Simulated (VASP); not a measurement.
# TaNb2N3 (P6/mmm) in VASP: notebook, part 2 of 2

VASP 6.6.1.

## (4) Relaxation of cell and atoms, PBE

This run uses another cell than the first one, of 12.35 Å³/atom.

The input, INCAR:

```
PREC = Accurate
ENCUT = 600
EDIFF = 1E-7
ISMEAR = 0
SIGMA = 0.1
LREAL = F
LASPH = T
NELM = 60
ALGO = Normal
ISIF = 3
LWAVE = F
LCHARG = F
GGA = PE
IBRION = 2
NSW = 90
EDIFFG = -0.04
```

The input, KPOINTS:

```
Automatic mesh
0
Gamma
  6 6 6
```

The input, POSCAR:

```
TaNb2N3
1.0
    5.1478411300      0.0000000000      0.0000000000
   -2.5739205600      4.4581611900      0.0000000000
    0.0000000000      0.0000000000      3.2291002400
Ta Nb N
1 2 3
Direct
    0.0000000000      0.0000000000      0.0000000000
    0.3333333300      0.6666666700      0.0000000000
    0.6666666700      0.3333333300      0.0000000000
    0.5000000000      0.0000000000      0.5000000000
    0.5000000000      0.5000000000      0.5000000000
    0.0000000000      0.5000000000      0.5000000000
```

Potentials or basis: VASP PAW PBE potentials, release 64 (Ta_pv, Nb_sv, N).

The run is started by

```
> cat potpaw_PBE.64/Ta_pv/POTCAR potpaw_PBE.64/Nb_sv/POTCAR potpaw_PBE.64/N/POTCAR > POTCAR
> mpirun -np 1 vasp_std > vasp.out
```

OUTCAR:

```text
PREC = Accurate
   ENCUT = 600
   EDIFF = 1E-7
   ISMEAR = 0
   LREAL = F
   LASPH = T
   NELM = 60
   ISIF = 3
   GGA = PE
   IBRION = 2
   NSW = 90
   EDIFFG = -0.04

 ion  position               nearest neighbor table
   1  0.000  0.000  0.000-   2 2.97   3 2.97   2 2.97   3 2.97   3 2.97   2 2.97
   2  0.333  0.667  0.000-   4 2.19   4 2.19   6 2.19   6 2.19   5 2.19   5 2.19   3 2.97   1 2.97
                             3 2.97   1 2.97   1 2.97   3 2.97
   3  0.667  0.333  0.000-   4 2.19   4 2.19   6 2.19   6 2.19   5 2.19   5 2.19   2 2.97   1 2.97
                             2 2.97   1 2.97   1 2.97   2 2.97
   4  0.500  0.000  0.500-   2 2.19   3 2.19   2 2.19   3 2.19
   5  0.500  0.500  0.500-   2 2.19   3 2.19   2 2.19   3 2.19
   6  0.000  0.500  0.500-   2 2.19   3 2.19   2 2.19   3 2.19

  LATTYP: Found a hexagonal cell.
 ALAT       =     5.1478411300
 C/A-ratio  =     0.6272727068

[... 274 lines left out ...]
 val. band max:       10.4070110972   @ k =   0.3333   0.0000   0.3333
 cond. band min:      10.4765521216   @ k =   0.1667  -0.0000   0.0000
 fundamental gap:      0.0695410243
 Fermi energy:        10.4306778264

 k-point     1 :       0.0000    0.0000    0.0000
  band No.  band energies     occupation
      1     -45.6218      2.00000
      2     -45.5341      2.00000
      3     -24.5162      2.00000
      4     -24.5162      2.00000
      5     -24.0394      2.00000
      6     -22.0692      2.00000
[... 1006 lines left out ...]
--------------------------------------- Ionic step        8  -------------------------------------------

 number of electron      51.9999997 magnetization

 Free energy of the ion-electron system (eV)
  ---------------------------------------------------
  ext. energy  EPLUGINS =         0.00000000
  ---------------------------------------------------
  free energy    TOTEN  =       -58.58829244 eV

  energy without entropy =      -58.57147691  energy(sigma->0) =      -58.57988467

 E-fermi :   9.8061     XC(G=0): -12.5661

 val. band max:        9.7872821336   @ k =   0.3333   0.0000   0.3333
 cond. band min:       9.8555376393   @ k =   0.1667  -0.0000   0.1667
 fundamental gap:      0.0682555057
 Fermi energy:         9.8061388597

 k-point     1 :       0.0000    0.0000    0.0000
  band No.  band energies     occupation
      1     -46.3194      2.00000
      2     -46.2557      2.00000
      3     -25.2238      2.00000
      4     -25.2238      2.00000
      5     -24.6998      2.00000
      6     -22.6766      2.00000
[... 840 lines left out ...]
  FREE ENERGIE OF THE ION-ELECTRON SYSTEM (eV)
  ---------------------------------------------------
  free  energy   TOTEN  =       -58.5882924356 eV

  energy  without entropy=      -58.5714769088  energy(sigma->0) =      -58.57988467

 reached required accuracy - stopping structural energy minimisation
```

OSZICAR:

```text
N       E                     dE             d eps       ncg     rms          rms(c)
DAV:   1     0.644222488774E+03    0.64422E+03   -0.30946E+04  1736   0.194E+03
DAV:   2     0.273359859531E+00   -0.64395E+03   -0.62942E+03  2035   0.681E+02
DAV:   3    -0.634784368438E+02   -0.63752E+02   -0.61964E+02  3001   0.164E+02
DAV:   4    -0.676104920785E+02   -0.41321E+01   -0.40858E+01  2769   0.360E+01
[... 100 lines left out ...]
DAV:   5    -0.585882943504E+02    0.68892E-06   -0.10448E-05  2684   0.152E-02    0.140E-02
DAV:   6    -0.585882935594E+02    0.79104E-06   -0.39027E-06  3093   0.825E-03    0.689E-03
DAV:   7    -0.585882927786E+02    0.78076E-06   -0.81631E-07  2712   0.601E-03    0.215E-03
DAV:   8    -0.585882924910E+02    0.28768E-06   -0.20416E-07  1621   0.263E-03    0.540E-04
DAV:   9    -0.585882924356E+02    0.55359E-07   -0.19269E-08  1190   0.143E-03
   8 F= -.58588292E+02 E0= -.58579885E+02  d E =-.779009E-03
```

Run time: 7.4 min. Hardware: 1 thread of Intel Xeon 6975P-C (Granite Rapids), shared host; peak memory 0.28 GiB.

Results:

| Item | Value |
| --- | --- |
| Free energy | -58.5883 eV |
| Relaxed volume | 12.20 Å³/atom |
| Relaxed cell | a = 5.438 Å, b = 5.438 Å, c = 2.859 Å, α = 90.00°, β = 90.00°, γ = 120.00° |
| Space group after relaxing (to 0.1 Å) | P6/mmm (No. 191) |
| Energy gained by relaxing | 279.8 meV/atom |
| Ionic steps | 8 |
| Pressure after relaxing | 0.1 GPa |
| Band gap on the k mesh | zero (bands 26 and 27 overlap by 1.24 eV) |

Step by step:
```
step  energy change (eV)  largest force (eV/Å)  pressure (GPa)  volume (Å³)
   1              0.0000                0.0000           -7.06        74.11
   2             -0.9801                0.0000           29.38        67.33
   3             -1.5166                0.0000           11.86        69.78
   4             -1.5088                0.0000          -10.89        77.29
   5             -1.6779                0.0000           -0.65        73.39
   6             -1.6779                0.0000           -0.43        73.31
   7             -1.6783                0.0000            0.39        73.16
   8             -1.6787                0.0000            0.05        73.22
```

Final structure:
```
CELL_PARAMETERS angstrom
5.43813 0.00000 0.00000
-2.71906 4.70956 0.00000
0.00000 0.00000 2.85898
ATOMIC_POSITIONS crystal
Ta 0.00000 0.00000 0.00000
Nb 0.33333 0.66667 0.00000
Nb 0.66667 0.33333 0.00000
N 0.50000 0.00000 0.50000
N 0.50000 0.50000 0.50000
N 0.00000 0.50000 0.50000
```

Levels at points of the mesh, in eV from the Fermi level:
```
           k point  band 23  band 24  band 25  band 26  band 27  band 28  band 29  band 30
(0.00, 0.00, 0.00)    -2.87    -2.22    -1.94    -1.03    -1.03     0.73     1.12     1.12
(0.50, 0.00, 0.00)    -2.81    -2.74    -1.63    -1.34     0.92     1.54     1.63     2.05
(0.00, 0.00, 0.50)    -1.18    -1.04    -1.04     0.15     0.15     1.01     1.03     1.03
(0.50, 0.00, 0.50)    -2.67    -1.85    -1.09    -0.97     0.50     0.70     0.82     1.61
```

Caveat: spin-orbit coupling is left out, which moves the levels of the heavy elements.

## (5) Single point, PBE

The input, INCAR:

```
PREC = Accurate
ENCUT = 520
EDIFF = 1E-7
ISMEAR = 0
SIGMA = 0.1
LREAL = F
LASPH = T
NELM = 60
ALGO = Normal
ISIF = 2
LWAVE = F
LCHARG = F
GGA = PE
NBANDS = 35
```

The input, KPOINTS:

```
Automatic mesh
0
Gamma
  12 12 14
```

The input, POSCAR:

```
TaNb2N3
1.0
    5.4369439569      0.0000000000      0.0000000000
   -2.7184719785      4.7085315856      0.0000000000
    0.0000000000      0.0000000000      2.8664102110
Ta Nb N
1 2 3
Direct
    0.0000000000      0.0000000000      0.0000000000
    0.3333333333      0.6666666667      0.0000000000
    0.6666666667      0.3333333333      0.0000000000
    0.5000000000      0.0000000000      0.5000000000
    0.5000000000      0.5000000000      0.5000000000
    0.0000000000      0.5000000000      0.5000000000
```

Potentials or basis: VASP PAW PBE potentials, release 64 (Ta_pv, Nb_sv, N).

The run is started by

```
> cat potpaw_PBE.64/Ta_pv/POTCAR potpaw_PBE.64/Nb_sv/POTCAR potpaw_PBE.64/N/POTCAR > POTCAR
> mpirun -np 1 vasp_std > vasp.out
```

OUTCAR:

```text
PREC = Accurate
   ENCUT = 520
   EDIFF = 1E-7
   ISMEAR = 0
   LREAL = F
   LASPH = T
   NELM = 60
   ISIF = 2
   GGA = PE

 ion  position               nearest neighbor table
   1  0.000  0.000  0.000-   2 3.14   3 3.14   3 3.14   2 3.14   3 3.14   2 3.14
   2  0.333  0.667  0.000-   6 2.13   6 2.13   4 2.13   4 2.13   5 2.13   5 2.13   1 3.14   1 3.14
                             1 3.14
   3  0.667  0.333  0.000-   6 2.13   6 2.13   4 2.13   4 2.13   5 2.13   5 2.13   1 3.14   1 3.14
                             1 3.14
   4  0.500  0.000  0.500-   2 2.13   3 2.13   2 2.13   3 2.13
   5  0.500  0.500  0.500-   2 2.13   3 2.13   2 2.13   3 2.13
   6  0.000  0.500  0.500-   2 2.13   3 2.13   2 2.13   3 2.13

  LATTYP: Found a hexagonal cell.
 ALAT       =     5.4369439569
 C/A-ratio  =     0.5272098138

  Lattice vectors:

 A1 = (   5.4369439569,   0.0000000000,   0.0000000000)
 A2 = (  -2.7184719785,   4.7085315856,   0.0000000000)
 A3 = (   0.0000000000,   0.0000000000,   2.8664102110)

Analysis of symmetry for initial positions (statically):
=====================================================================
 Subroutine PRICEL returns:
 Original cell was already a primitive cell.

 Routine SETGRP: Setting up the symmetry group for a
 hexagonal supercell.

 Subroutine GETGRP returns: Found 24 space group operations
 (whereof 24 operations were pure point group operations)
 out of a pool of 24 trial point group operations.

The static configuration has the point symmetry D_6h.

Analysis of symmetry for dynamics (positions and initial velocities):
=====================================================================
 Subroutine PRICEL returns:
 Original cell was already a primitive cell.

 Routine SETGRP: Setting up the symmetry group for a
 hexagonal supercell.

 Subroutine GETGRP returns: Found 24 space group operations
 (whereof 24 operations were pure point group operations)
 out of a pool of 24 trial point group operations.

The dynamic configuration has the point symmetry D_6h.

 Subroutine INISYM returns: Found 24 space group operations
 (whereof 24 operations are pure point group operations),
 and found     1 'primitive' translations

----------------------------------------------------------------------------------------

                                     Primitive cell

  volume of cell :      73.3802

  direct lattice vectors                    reciprocal lattice vectors
     5.436943957  0.000000000  0.000000000     0.183926854  0.106190219  0.000000000
    -2.718471979  4.708531586  0.000000000     0.000000000  0.212380438  0.000000000
     0.000000000  0.000000000  2.866410211     0.000000000  0.000000000  0.348868420

  length of vectors
     5.436943957  5.436943957  2.866410211     0.212380438  0.212380438  0.348868420

  position of ions in fractional coordinates (direct lattice)
     0.000000000  0.000000000  0.000000000
     0.333333333  0.666666667  0.000000000
     0.666666667  0.333333333  0.000000000
     0.500000000  0.000000000  0.500000000
     0.500000000  0.500000000  0.500000000
     0.000000000  0.500000000  0.500000000

  ion indices of the primitive-cell ions
   primitive index   ion index
                 1           1
                 2           2
                 3           3
                 4           4
                 5           5
[... 33 lines left out ...]
  0.250000  0.000000  0.000000      6.000000
  0.333333  0.000000  0.000000      6.000000
  0.416667  0.000000  0.000000      6.000000
[... 16 lines left out ...]
  0.250000  0.000000  0.071429     12.000000
  0.333333  0.000000  0.071429     12.000000
 [... further k-points ...]
   k-points           NKPTS =    152   k-points in BZ     NKDIM =    152   number of bands    NBANDS=     35
   number of dos      NEDOS =    301   number of ions     NIONS =      6
   total plane-waves  NPLWV =  38400
   dimension x,y,z NGX =    40 NGY =   40 NGZ =   24
   dimension x,y,z NGXF=    80 NGYF=   80 NGZF=   48
   ions per type =               1   2   3
   NGX,Y,Z   is equivalent  to a cutoff of  12.23, 12.23, 13.92 a.u.
   NGXF,Y,Z  is equivalent  to a cutoff of  24.46, 24.46, 27.84 a.u.
 SYSTEM =  unknown system
   PREC   = accura    normal or accurate (medium, high low for compatibility)
   ISTART =      0    job   : 0-new  1-cont  2-samecut
   ICHARG =      2    charge: 1-file 2-atom 10-const
   ISPIN  =      1    spin polarized calculation?
   LNONCOLLINEAR =      F non collinear calculations
   LSORBIT =      F    spin-orbit coupling
   LASPH  =      T    aspherical Exc in radial PAW
   ENCUT  =  520.0 eV  38.22 Ry    6.18 a.u.  10.11 10.11  5.33*2*pi/ulx,y,z
   NELM   =     60;   NELMIN=  2; NELMDL= -5     # of ELM steps
   EDIFF  = 0.1E-06   stopping-criterion for ELM
   LREAL  =      F    real-space projection
   EDIFFG = 0.1E-05   stopping-criterion for IOM
   NSW    =      0    number of steps for IOM
   IBRION =     -1    ionic relax: 0-MD 1-quasi-New 2-CG
   NFREE  =      0    steps in history (QN), initial steepest desc. (CG)
   ISIF   =      2    stress and relaxation
   ISYM   =      2    0-nonsym 1-usesym 2-fastsym
   POTIM  = 0.5000    time-step for ionic-motion
   TEBEG  =    0.0;   TEEND  =   0.0 temperature during run
   PSTRESS=    0.0 pullay stress
   NELECT =      52.0000    total number of electrons
   NUPDOWN=      -1.0000    fix difference up-down
   EMIN   =  10.00;   EMAX   =-10.00  energy-range for DOS
   EFERMI =   0.00;   METHOD = LEGACY
   ISMEAR =     0;   SIGMA  =   0.10  broadening in eV -4-tet -1-fermi 0-gaus
   EFERMI_NEDOS =   21; number of points for ismear=-14 and -15
   IALGO  =     38    algorithm
   IMIX   =      4    mixing-type and parameters
     AMIX     =   0.40;   BMIX     =  1.00
     AMIX_MAG =   1.60;   BMIX_MAG =  1.00
  volume/ion in A,a.u.               =      12.23        82.53
  Fermi-wavevector in a.u.,A,eV,Ry     =   1.459541  2.758133 28.983957  2.130261
  Thomas-Fermi vector in A             =   2.576096
   LORBIT       =      0    0 simple, 1 ext, 2 COOP (PROOUT), +10 PAW based schemes
   GGA     = PE    functional components
   LHFCALC =     F    Hartree Fock is set to
   AEXX    =    0.0000 exact exchange contribution
   IVDW    =     0    specifies the selected vdW correction
   LEPSILON=     F    determine dielectric tensor
   LRPA    =     F    only Hartree local field effects (RPA)
 non-spin polarized calculation
 Gauss-broadening in eV      SIGMA  =   0.10
  energy-cutoff  :      520.00
  volume of cell :       73.38
 maximum number of plane-waves:      2009
   NGX = 21   NGY = 21   NGZ = 11

 number of electron      51.9999995 magnetization

 Free energy of the ion-electron system (eV)
  ---------------------------------------------------
  ext. energy  EPLUGINS =         0.00000000
  ---------------------------------------------------
  free energy    TOTEN  =       -58.54097115 eV

  energy without entropy =      -58.52442961  energy(sigma->0) =      -58.53270038

 E-fermi :   9.7789     XC(G=0): -12.5561

 val. band max:        9.7780149387   @ k =   0.1667   0.0000   0.0714
 cond. band min:       9.7874637095   @ k =   0.1667   0.0833   0.4286
 fundamental gap:      0.0094487708
 Fermi energy:         9.7788541828

 k-point     1 :       0.0000    0.0000    0.0000
  band No.  band energies     occupation
      1     -46.3624      2.00000
      2     -46.2987      2.00000
      3     -25.2521      2.00000
      4     -25.2521      2.00000
      5     -24.7213      2.00000
      6     -22.7170      2.00000
[... 901 lines left out ...]
     34      12.6060      0.00000
     35      13.0575      0.00000

 [... further k-points ...]

------------------------ aborting loop because EDIFF is reached ----------------------------------------

  FORCE on cell =-STRESS in cart. coord.  units (eV):
  Direction    XX          YY          ZZ          XY          YZ          ZX
  --------------------------------------------------------------------------------------
  -------------------------------------------------------------------------------------
  Total       -0.1711814     -0.1711814     -0.2093026      0.0000000      0.0000000      0.0000000
  in kB       -3.7375626     -3.7375626     -4.5698988      0.0000000      0.0000000      0.0000000
  external PRESSURE =      -4.0150080 kB  Pullay stress =       0.0000000 kB

 VOLUME and BASIS-vectors are now :
 -----------------------------------------------------------------------------
  energy-cutoff  :      520.00
  volume of cell :       73.38
      direct lattice vectors                 reciprocal lattice vectors
     5.436943957  0.000000000  0.000000000     0.183926854  0.106190219  0.000000000
    -2.718471979  4.708531586  0.000000000     0.000000000  0.212380438  0.000000000
     0.000000000  0.000000000  2.866410211     0.000000000  0.000000000  0.348868420

 POSITION                                       TOTAL-FORCE (eV/Angst)
 -----------------------------------------------------------------------------------
      0.00000      0.00000      0.00000        -0.000000      0.000000      0.000000
     -0.00000      3.13902      0.00000         0.000000      0.000000      0.000000
      2.71847      1.56951      0.00000        -0.000000     -0.000000      0.000000
      2.71847      0.00000      1.43321        -0.000000      0.000000      0.000000
      1.35924      2.35427      1.43321        -0.000000      0.000000      0.000000
     -1.35924      2.35427      1.43321        -0.000000      0.000000      0.000000
 -----------------------------------------------------------------------------------
    total drift:                                0.000000     -0.000000      0.000000

  FREE ENERGIE OF THE ION-ELECTRON SYSTEM (eV)
  ---------------------------------------------------
  free  energy   TOTEN  =       -58.5409711502 eV

  energy  without entropy=      -58.5244296099  energy(sigma->0) =      -58.53270038
```

OSZICAR:

```text
N       E                     dE             d eps       ncg     rms          rms(c)
DAV:   1     0.582223711538E+03    0.58222E+03   -0.28411E+04 10640   0.155E+03
DAV:   2    -0.161248497976E+02   -0.59835E+03   -0.57628E+03 12755   0.569E+02
DAV:   3    -0.659299365180E+02   -0.49805E+02   -0.48888E+02 17807   0.138E+02
DAV:   4    -0.689395003630E+02   -0.30096E+01   -0.29945E+01 17728   0.279E+01
DAV:   5    -0.690235844004E+02   -0.84084E-01   -0.83935E-01 16785   0.461E+00    0.227E+01
DAV:   6    -0.596726707429E+02    0.93509E+01   -0.63230E+01 15928   0.411E+01    0.105E+01
DAV:   7    -0.586893098423E+02    0.98336E+00   -0.10094E+01 15590   0.143E+01    0.539E+00
DAV:   8    -0.585659575467E+02    0.12335E+00   -0.16022E+00 16029   0.598E+00    0.374E+00
DAV:   9    -0.585439400464E+02    0.22018E-01   -0.22628E-01 16992   0.353E+00    0.746E-01
DAV:  10    -0.585407169602E+02    0.32231E-02   -0.48776E-02 15443   0.128E+00    0.458E-01
DAV:  11    -0.585409795102E+02   -0.26255E-03   -0.62494E-03 14703   0.552E-01    0.659E-02
DAV:  12    -0.585409566540E+02    0.22856E-04   -0.58700E-04 18523   0.135E-01    0.429E-02
DAV:  13    -0.585409723292E+02   -0.15675E-04   -0.41440E-05 14526   0.457E-02    0.829E-03
DAV:  14    -0.585409708787E+02    0.14505E-05   -0.88296E-06 15828   0.238E-02    0.920E-03
DAV:  15    -0.585409713181E+02   -0.43937E-06   -0.12325E-06 14498   0.821E-03    0.242E-03
DAV:  16    -0.585409711451E+02    0.17305E-06   -0.19137E-07 10911   0.267E-03    0.988E-04
DAV:  17    -0.585409711502E+02   -0.51450E-08   -0.23181E-08  8780   0.155E-03
   1 F= -.58540971E+02 E0= -.58532700E+02  d E =-.165415E-01
```

Wall time 4.1 min (1 thread of Intel Xeon 6975P-C (Granite Rapids), shared host); peak memory 0.45 GiB.

What came out:

| Quantity | Value |
| --- | --- |
| Free energy | -58.5410 eV |
| Pressure | -0.4 GPa |
| Band gap on the k mesh | zero (bands 26 and 27 overlap by 1.18 eV) |

Caveat: spin-orbit coupling is left out, which moves the levels of the heavy elements.

## (6) Summary

| task | cell | k mesh | cutoff (eV) | gap on the mesh (eV) | pressure (GPa) |
| --- | --- | --- | --- | --- | --- |
| single point | a = 5.442, b = 5.442, c = 2.861 Å, angles 90.0, 90.0, 120.0°, 6 atoms | 6 × 6 × 6 | 520 | none | -0.4 |
| single point | a = 5.148, b = 5.148, c = 3.229 Å, angles 90.0, 90.0, 120.0°, 6 atoms | 6 × 6 × 6 | 520 | none | -7.0 |
| relaxation of cell and atoms | relaxed from a = 5.148, b = 5.148, c = 3.229 Å, angles 90.0, 90.0, 120.0°, 6 atoms | 6 × 6 × 6 | 600 | none | 0.1 |
| single point | a = 5.437, b = 5.437, c = 2.866 Å, angles 90.0, 90.0, 120.0°, 6 atoms | 12 × 12 × 14 | 520 | none | -0.4 |

Alike in all rows: level PBE; potentials or basis VASP PAW PBE potentials, release 64 (Ta_pv, Nb_sv, N); no spin polarisation; smearing gaussian 0.1 eV.

Caveats: some runs use coarse meshes; spin-orbit coupling is left out, which moves the levels of the heavy elements; the stress differs along the axes, from -44 to 12 GPa (at least some runs).

Absolute energies hang on the potentials; compare differences alone.

The gap in the log of VASP goes by the Fermi energy; the results here count the filled bands.